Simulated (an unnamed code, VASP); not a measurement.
## One calculation of Be2CdO3, two programs

File INCAR:

```
PREC     = Accurate       # precision mode
ENCUT    = 600            # plane-wave cutoff, eV
EDIFF    = 1E-7           # SCF threshold, eV
ISMEAR   = 0              # smearing method
SIGMA    = 0.1            # smearing width, eV
LREAL    = False          # projectors in reciprocal space
LASPH    = True           # aspherical terms in the spheres
NELM     = 80             # most SCF steps
ALGO     = Normal         # electronic algorithm
ISIF     = 3              # what is computed and relaxed
LWAVE    = False          # write WAVECAR
LCHARG   = False          # write CHGCAR
GGA      = PE             # functional
IBRION   = 2              # ionic algorithm
NSW      = 90             # ionic steps
EDIFFG   = -0.04          # ionic threshold
```

File KPOINTS:

```
Automatic mesh
0
Gamma
  4 4 6
```

File POSCAR:

```
Be2CdO3
1.0
    2.5056542000     -4.3447088800      0.0000000000
    2.5056542000      4.3447088800      0.0000000000
   -0.0601676100      0.0000000000      2.8723718200
Be Cd O
2 1 3
Direct
    0.6670000000      0.3330000000      0.0000000000
    0.3330000000      0.6670000000      0.0000000000
    0.0000000000      0.0000000000      0.0000000000
    0.0000000000      0.5000000000      0.5000000000
    0.5000000000      0.0000000000      0.5000000000
    0.5000000000      0.5000000000      0.5000000000
```

Input for the unnamed code:

```yaml
crystal:
  lattice:
    - [2.5056542, -4.34470888, 0.0]
    - [2.5056542, 4.34470888, 0.0]
    - [-0.06016761, 0.0, 2.87237182]
  atoms:
    - { symbol: Be, position: [0.667, 0.333, 0.0] }
    - { symbol: Be, position: [0.333, 0.667, 0.0] }
    - { symbol: Cd, position: [0.0, 0.0, 0.0] }
    - { symbol: O, position: [0.0, 0.5, 0.5] }
    - { symbol: O, position: [0.5, 0.0, 0.5] }
    - { symbol: O, position: [0.5, 0.5, 0.5] }
basis:
  ecutwfc: 420
kpoints:
  mp_grid: { grid: [4, 4, 6] }
hamiltonian:
  xc: pbe
scf:
  occupations: { method: gaussian, width: 0.1 }
  lower_state_search: "off"
output:
  forces: true
  stress: true
  eigenvalues: true
relax:
  adjacent_minimum: "off"
  f_tol: 0.04
  max_steps: 70
  cell: { stress_tol: 0.4 }
```

Change from the starting cell: species swapped into the ErB2Ir3 type (C2/m, No. 12).

Alike in both runs: task relaxation of cell and atoms; functional PBE; k mesh 4 × 4 × 6; occupations gaussian, width 0.1 eV; no spin polarisation.

```csv
,VASP,unnamed code
version,VASP 6.6.1,unnamed code
potentials or method,"VASP PAW PBE potentials, release 64 (Be, Cd, O)","scalar-relativistic, plane waves, PAW"
plane-wave cutoff (eV),600,420
valence electrons in the cell,34,42
```

VASP gave:

| Quantity | Value |
| --- | --- |
| gap on the k mesh at the Fermi level, each at its own relaxed structure (eV) | none |
| relaxed volume (Å³/atom) | 9.15 |
| relaxed length of the cell vector where the two differ most in proportion (Å) | 5.083 |

Q: Which values does the unnamed code return?

A: gap on the k mesh at the Fermi level, each at its own relaxed structure (eV): none; relaxed volume (Å³/atom): 9.62; relaxed length of the cell vector where the two differ most in proportion (Å): 5.452.

A gap of «none» marks a metal or a gap that the smearing closes. One of these differences is far larger than is usual between the two programs; its cause wasn't traced. VASP's potentials hold 34 valence electrons a cell and the unnamed code's 42, so a difference there can come from the potentials and not from the codes.

The k mesh is coarse, so the values compare programs but aren't converged.

How long it took:

|  | unnamed code | VASP |
| --- | --- | --- |
| wall time | 118 s | not given |
| run on | 1 thread | 1 core |
| processor | Intel Xeon Platinum 8259CL (Skylake/Cascade Lake) | Intel Xeon 6975P-C (Granite Rapids) |
| launch command | `dft run input.yaml --threads 1 --pin off --max-ram 2560MiB --backend cpu --events-out ev --progress --plain --runs-dir out` | `mpirun -np 1 vasp_std > vasp.out` |

Each run was timed once on a host shared with other jobs, which can slow it. The unnamed code's time covers its whole relaxation, of 28 steps. The unnamed code was a development build. These times show the scale of the cost.
